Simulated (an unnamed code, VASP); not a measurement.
# Nb in VASP and in the unnamed code

```
Nb
1.0
     0.00000    2.19960    2.28420
     2.19960    0.00000    2.28420
     2.19960    2.19960    0.00000
Nb
1
Cartesian
  0.0000 0.0000 0.0000
```

Change from the starting cell: strain +0.040 along x and y, +0.080 along z, atoms carried along.

Alike in both runs: task single point; functional r2SCAN; k mesh 20 × 20 × 20; occupations gaussian, width 0.15 eV; no spin polarisation.

|  | VASP | unnamed code |
| --- | --- | --- |
| version | VASP 6.6.1 | unnamed code |
| potentials or method | VASP PAW PBE potentials, release 64 (Nb_sv) | scalar-relativistic, plane waves, PAW |
| plane-wave cutoff (eV) | 520 | 500 |
| valence electrons in the cell | 13 | 13 |

|  | VASP | unnamed code | unnamed code less VASP |
| --- | --- | --- | --- |
| gap on the k mesh at the Fermi level (eV) | none | none | - |
| pressure (GPa) | -21.1 | -20.9 | +0.17 |
| traceless stress, the component that is largest in VASP (GPa) | 3.42 | 3.44 | +0.021 |

VASP's potentials were made for PBE, not for r2SCAN. A gap of «none» marks a metal or a gap that the smearing closes.

How long it took:

|  | VASP | unnamed code |
| --- | --- | --- |
| wall time | not given | 19 s |
| run on | 1 core | 1 thread |
| processor | Intel Xeon 6975P-C (Granite Rapids) | Arm Neoverse V1 |
| launch command | `mpirun -np 1 vasp_std > vasp.out` | `dft run input.yaml --threads 1 --pin off --max-ram 2560MiB --backend cpu --events-out ev --progress --plain --runs-dir out` |

Each run was timed once on a host shared with other jobs, which can slow it. A time includes anything else that the run computed. The unnamed code was a development build.
